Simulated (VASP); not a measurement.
# Al3InAs3P (Pmm2) in VASP: single point with PBEsol

Aim: the single point of Al3InAs3P with PBEsol.

All numbers are computed with VASP 6.6.1; they aren't measurements. Logs are shortened: lines on timing, memory, paths and dates and some standing lists are left out, and cuts for length are marked.

**1. The cell of the first run**

Symmetry: Pmm2, No. 25, orthorhombic system. Conventional cell: a = 4.156 Å, b = 7.952 Å, c = 5.878 Å, α = 90.00°, β = 90.00°, γ = 90.00°. Within 3.4 Å of In (site symmetry mm2) lie 2 P at 2.58 Å and 2 As at 2.63 Å. Within 3.2 Å of As (site symmetry m) lie 3 Al at 2.46 to 2.51 Å and 1 In at 2.63 Å. Within 3.3 Å of As (site symmetry mm2) lie 4 Al at 2.50 to 2.52 Å. Al (site symmetry mm2) has 4 As at 2.46 to 2.52 Å within 3.2 Å. Within 3.2 Å of Al (site symmetry m) lie 1 P at 2.39 Å and 3 As at 2.50 to 2.51 Å. Within 3.2 Å of P (site symmetry mm2) lie 2 Al at 2.39 Å and 2 In at 2.58 Å.

**2. Single point, PBEsol**

Input file INCAR:

```
SYSTEM = Al3InAs3P
ALGO = Normal
EDIFF = 1E-6
ENCUT = 400
GGA = PS
GGA_COMPAT = .False.
ISIF = 2
ISMEAR = -1
LASPH = .True.
LCHARG = .True.
LELF = .True.
LREAL = .False.
LVHAR = .True.
LWAVE = .False.
NBANDS = 31
NELM = 120
PREC = Accurate
SIGMA = 0.05
```

Input file KPOINTS:

```
k-points
0
Gamma
  6 4 3
  0 0 0
```

Input file POSCAR:

```
Al3InAs3P
1.0
    2.9390050000     -2.9390050000      0.0000000000
    0.0000000000      0.0000000000      5.8780100000
   -5.6231317452     -5.6231317452      0.0000000000
In As Al P
1 3 3 1
Direct
    0.0000000000      0.9836030000      0.0059400000
    0.0000000000      0.2633850000      0.7473430000
    0.0000000000      0.2633780000      0.2645530000
    0.5000000000      0.7603180000      0.5059820000
    0.0000000000      0.0023650000      0.5059480000
    0.5000000000      0.5012040000      0.7552280000
    0.5000000000      0.5012100000      0.2567350000
    0.5000000000      0.7245370000      0.0059740000
```

Potentials or basis: VASP PAW PBE potentials, release 64 (In_d, As, Al, P).

Launch:

```sh
$ cat potpaw_PBE.64/In_d/POTCAR potpaw_PBE.64/As/POTCAR potpaw_PBE.64/Al/POTCAR potpaw_PBE.64/P/POTCAR > POTCAR
$ mpirun -np 1 vasp_std > vasp.out
```

OUTCAR:

```text
SYSTEM = Al3InAs3P
   EDIFF = 1E-6
   ENCUT = 400
   GGA = PS
   ISIF = 2
   ISMEAR = -1
   LASPH = .True.
   LREAL = .False.
   NELM = 120
   PREC = Accurate

 ion  position               nearest neighbor table
   1  0.000  0.984  0.006-   8 2.58   8 2.58   2 2.63   3 2.63
   2  0.000  0.263  0.747-   5 2.46   6 2.51   6 2.51   1 2.63
   3  0.000  0.263  0.265-   5 2.46   7 2.51   7 2.51   1 2.63
   4  0.500  0.760  0.506-   7 2.50   6 2.50   5 2.52   5 2.52
   5  0.000  0.002  0.506-   3 2.46   2 2.46   4 2.52   4 2.52
   6  0.500  0.501  0.755-   8 2.39   4 2.50   2 2.51   2 2.51
   7  0.500  0.501  0.257-   8 2.39   4 2.50   3 2.51   3 2.51
   8  0.500  0.725  0.006-   6 2.39   7 2.39   1 2.58   1 2.58

  LATTYP: Found a simple orthorhombic cell.
 ALAT       =     4.1563807309
 B/A-ratio  =     1.4142135624
 C/A-ratio  =     1.9132773660

  Lattice vectors:

 A1 = (   2.9390050000,  -2.9390050000,   0.0000000000)
 A2 = (   0.0000000000,   0.0000000000,   5.8780100000)
 A3 = (  -5.6231317452,  -5.6231317452,   0.0000000000)

Analysis of symmetry for initial positions (statically):
=====================================================================
 Subroutine PRICEL returns:
 Original cell was already a primitive cell.

 Routine SETGRP: Setting up the symmetry group for a
 simple orthorhombic supercell.

 Subroutine GETGRP returns: Found  2 space group operations
 (whereof  2 operations were pure point group operations)
 out of a pool of  8 trial point group operations.

The static configuration has the point symmetry C_1h.

Analysis of symmetry for dynamics (positions and initial velocities):
=====================================================================
 Subroutine PRICEL returns:
 Original cell was already a primitive cell.

 Routine SETGRP: Setting up the symmetry group for a
 simple orthorhombic supercell.

 Subroutine GETGRP returns: Found  2 space group operations
 (whereof  2 operations were pure point group operations)
 out of a pool of  8 trial point group operations.

The dynamic configuration has the point symmetry C_1h.

 Subroutine INISYM returns: Found  2 space group operations
 (whereof  2 operations are pure point group operations),
 and found     1 'primitive' translations

----------------------------------------------------------------------------------------

                                     Primitive cell

  volume of cell :     194.2848

  direct lattice vectors                    reciprocal lattice vectors
     2.939005000 -2.939005000  0.000000000     0.170125604 -0.170125604  0.000000000
     0.000000000  0.000000000  5.878010000     0.000000000  0.000000000  0.170125604
    -5.623131745 -5.623131745  0.000000000    -0.088918422 -0.088918422  0.000000000

  length of vectors
     4.156380731  5.878010000  7.952309177     0.240593936  0.170125604  0.125749638

  position of ions in fractional coordinates (direct lattice)
     0.000000000  0.983603000  0.005940000
     0.000000000  0.263385000  0.747343000
     0.000000000  0.263378000  0.264553000
     0.500000000  0.760318000  0.505982000
     0.000000000  0.002365000  0.505948000
     0.500000000  0.501204000  0.755228000
     0.500000000  0.501210000  0.256735000
     0.500000000  0.724537000  0.005974000

  ion indices of the primitive-cell ions
   primitive index   ion index
                 1           1
                 2           2
                 3           3
                 4           4
                 5           5
                 6           6
                 7           7
                 8           8

----------------------------------------------------------------------------------------

 KPOINTS: k-points

Automatic generation of k-mesh.
 Grid dimensions read from file:
 generate k-points for:    6    4    3

 Generating k-lattice:

  Cartesian coordinates                     Fractional coordinates (reciprocal lattice)
     0.028354267 -0.028354267  0.000000000     0.166666667  0.000000000  0.000000000
     0.000000000  0.000000000  0.042531401     0.000000000  0.250000000  0.000000000
    -0.029639474 -0.029639474  0.000000000     0.000000000  0.000000000  0.333333333

  Length of vectors
     0.040098989  0.042531401  0.041916546

  Shift w.r.t. Gamma in fractional coordinates (k-lattice)
     0.000000000  0.000000000  0.000000000

 Subroutine IBZKPT returns following result:
 ===========================================

 Found     28 irreducible k-points:

 Following reciprocal coordinates:
            Coordinates               Weight
  0.000000  0.000000  0.000000      1.000000
  0.166667  0.000000  0.000000      2.000000
  0.333333  0.000000  0.000000      2.000000
  0.500000  0.000000  0.000000      1.000000
  0.000000  0.250000  0.000000      2.000000
  0.166667  0.250000  0.000000      4.000000
[... 16 lines left out ...]
  0.500000  0.250000  0.333333      2.000000
  0.500000  0.250000 -0.333333      2.000000
 [... further k-points ...]
   k-points           NKPTS =     28   k-points in BZ     NKDIM =     28   number of bands    NBANDS=     31
   number of dos      NEDOS =    301   number of ions     NIONS =      8
   total plane-waves  NPLWV =  60480
   dimension x,y,z NGX =    28 NGY =   40 NGZ =   54
   dimension x,y,z NGXF=    56 NGYF=   80 NGZF=  108
   ions per type =               1   3   3   1
   NGX,Y,Z   is equivalent  to a cutoff of  11.20, 11.31, 11.29 a.u.
   NGXF,Y,Z  is equivalent  to a cutoff of  22.40, 22.63, 22.58 a.u.
 SYSTEM =  Al3InAs3P
   PREC   = accura    normal or accurate (medium, high low for compatibility)
   ISTART =      0    job   : 0-new  1-cont  2-samecut
   ICHARG =      2    charge: 1-file 2-atom 10-const
   ISPIN  =      1    spin polarized calculation?
   LNONCOLLINEAR =      F non collinear calculations
   LSORBIT =      F    spin-orbit coupling
   LASPH  =      T    aspherical Exc in radial PAW
   ENCUT  =  400.0 eV  29.40 Ry    5.42 a.u.   6.78  9.59 12.97*2*pi/ulx,y,z
   NELM   =    120;   NELMIN=  2; NELMDL= -5     # of ELM steps
   EDIFF  = 0.1E-05   stopping-criterion for ELM
   LREAL  =      F    real-space projection
   EDIFFG = 0.1E-04   stopping-criterion for IOM
   NSW    =      0    number of steps for IOM
   IBRION =     -1    ionic relax: 0-MD 1-quasi-New 2-CG
   NFREE  =      0    steps in history (QN), initial steepest desc. (CG)
   ISIF   =      2    stress and relaxation
   ISYM   =      2    0-nonsym 1-usesym 2-fastsym
   POTIM  = 0.5000    time-step for ionic-motion
   TEBEG  =    0.0;   TEEND  =   0.0 temperature during run
   PSTRESS=    0.0 pullay stress
   NELECT =      42.0000    total number of electrons
   NUPDOWN=      -1.0000    fix difference up-down
   EMIN   =  10.00;   EMAX   =-10.00  energy-range for DOS
   EFERMI =   0.00;   METHOD = LEGACY
   ISMEAR =    -1;   SIGMA  =   0.05  broadening in eV -4-tet -1-fermi 0-gaus
   EFERMI_NEDOS =   21; number of points for ismear=-14 and -15
   IALGO  =     38    algorithm
   IMIX   =      4    mixing-type and parameters
     AMIX     =   0.40;   BMIX     =  1.00
     AMIX_MAG =   1.60;   BMIX_MAG =  1.00
  volume/ion in A,a.u.               =      24.29       163.89
  Fermi-wavevector in a.u.,A,eV,Ry     =   0.982528  1.856709 13.134539  0.965361
  Thomas-Fermi vector in A             =   2.113617
   LORBIT       =      0    0 simple, 1 ext, 2 COOP (PROOUT), +10 PAW based schemes
   GGA     = PS    functional components
   LHFCALC =     F    Hartree Fock is set to
   AEXX    =    0.0000 exact exchange contribution
   IVDW    =     0    specifies the selected vdW correction
   LEPSILON=     F    determine dielectric tensor
   LRPA    =     F    only Hartree local field effects (RPA)
 non-spin polarized calculation
  energy-cutoff  :      400.00
  volume of cell :      194.28
 maximum number of plane-waves:      3560
   NGX = 13   NGY = 19   NGZ = 25

 number of electron      42.0000005 magnetization

 Free energy of the ion-electron system (eV)
  ---------------------------------------------------
  ext. energy  EPLUGINS =         0.00000000
  ---------------------------------------------------
  free energy    TOTEN  =       -39.32853451 eV

  energy without entropy =      -39.32853287  energy(sigma->0) =      -39.32853369

 E-fermi :   4.5116     XC(G=0):  -9.1128

 val. band max:        3.9960604033   @ k =   0.0000   0.0000   0.0000
 cond. band min:       5.0135299750   @ k =   0.0000   0.0000   0.0000
 fundamental gap:      1.0174695717
 Fermi energy:         4.5115711444

 k-point     1 :       0.0000    0.0000    0.0000
  band No.  band energies     occupation
      1     -10.2597      2.00000
      2     -10.2220      2.00000
      3     -10.1603      2.00000
      4     -10.0876      2.00000
      5     -10.0842      2.00000
      6      -7.7894      2.00000
[... 23 lines left out ...]
     30       8.8275      0.00000
     31       9.1522      0.00000

 k-point     2 :       0.1667    0.0000    0.0000
  band No.  band energies     occupation
      1     -10.2502      2.00000
      2     -10.2202      2.00000
      3     -10.1714      2.00000
      4     -10.0898      2.00000
      5     -10.0840      2.00000
      6      -7.6209      2.00000
[... 23 lines left out ...]
     30       8.3446      0.00000
     31       8.5574      0.00000

 k-point     3 :       0.3333    0.0000    0.0000
  band No.  band energies     occupation
      1     -10.2493      2.00000
      2     -10.2167      2.00000
      3     -10.1761      2.00000
      4     -10.1009      2.00000
      5     -10.0750      2.00000
      6      -7.1610      2.00000
[... 703 lines left out ...]
     30       9.5910      0.00000
     31       9.9331      0.00000

 k-point    24 :       0.5000    0.2500   -0.3333
  band No.  band energies     occupation
      1     -10.2605      2.00000
      2     -10.2175      2.00000
      3     -10.1692      2.00000
      4     -10.1063      2.00000
      5     -10.0678      2.00000
      6      -6.4531      2.00000
[... 23 lines left out ...]
     30       9.5907      0.00000
     31       9.9345      0.00000

 [... further k-points ...]

------------------------ aborting loop because EDIFF is reached ----------------------------------------

  FORCE on cell =-STRESS in cart. coord.  units (eV):
  Direction    XX          YY          ZZ          XY          YZ          ZX
  --------------------------------------------------------------------------------------
  -------------------------------------------------------------------------------------
  Total       -2.2796758     -2.2796758     -3.8268580      2.4503951      0.0000819      0.0000819
  in kB      -18.7994340    -18.7994340    -31.5583315     20.2072770      0.0006753      0.0006754
  external PRESSURE =     -23.0523999 kB  Pullay stress =       0.0000000 kB

 VOLUME and BASIS-vectors are now :
 -----------------------------------------------------------------------------
  energy-cutoff  :      400.00
  volume of cell :      194.28
      direct lattice vectors                 reciprocal lattice vectors
     2.939005000 -2.939005000  0.000000000     0.170125604 -0.170125604  0.000000000
     0.000000000  0.000000000  5.878010000     0.000000000  0.000000000  0.170125604
    -5.623131745 -5.623131745  0.000000000    -0.088918422 -0.088918422  0.000000000

 POSITION                                       TOTAL-FORCE (eV/Angst)
 -----------------------------------------------------------------------------------
     -0.03340     -0.03340      5.78163         0.000076      0.000076     -0.015261
     -4.20241     -4.20241      1.54818        -0.003948     -0.003948      0.000350
     -1.48762     -1.48762      1.54814         0.003738      0.003738      0.000446
     -1.37570     -4.31471      4.46916         0.000190      0.000190      0.002376
     -2.84501     -2.84501      0.01390        -0.000221     -0.000221     -0.006898
     -2.77724     -5.71625      2.94608        -0.008572     -0.008572      0.007389
      0.02585     -2.91316      2.94612         0.008878      0.008878      0.007286
      1.43591     -1.50310      4.25884        -0.000142     -0.000142      0.004313
 -----------------------------------------------------------------------------------
    total drift:                                0.000604      0.000604     -0.000748

  FREE ENERGIE OF THE ION-ELECTRON SYSTEM (eV)
  ---------------------------------------------------
  free  energy   TOTEN  =       -39.3285345150 eV

  energy  without entropy=      -39.3285328700  energy(sigma->0) =      -39.32853369
```

It took 2.8 min on 1 thread of Intel Xeon 8481C, shared host; peak memory 0.3 GiB.

What came out:

| Property | Result |
| --- | --- |
| Free energy | -39.3285 eV |
| Pressure | -2.3 GPa |
| Largest force | 0.015 eV/Å |
| Band gap on the k mesh | 1.02 eV |

Forces on the atoms (eV/Å):
```
In   0.000  0.000 -0.015
As  -0.004 -0.004  0.000
As   0.004  0.004  0.000
As   0.000  0.000  0.002
Al   0.000  0.000 -0.007
Al  -0.009 -0.009  0.007
Al   0.009  0.009  0.007
P    0.000  0.000  0.004
```

Stress tensor (GPa, compression positive):
```
-1.88  2.02  0.00
 2.02 -1.88  0.00
 0.00  0.00 -3.16
```

Caveat: the PAW data sets were made with another functional, which shifts forces and pressure a little; spin-orbit coupling is left out, which moves the levels of the heavy elements.
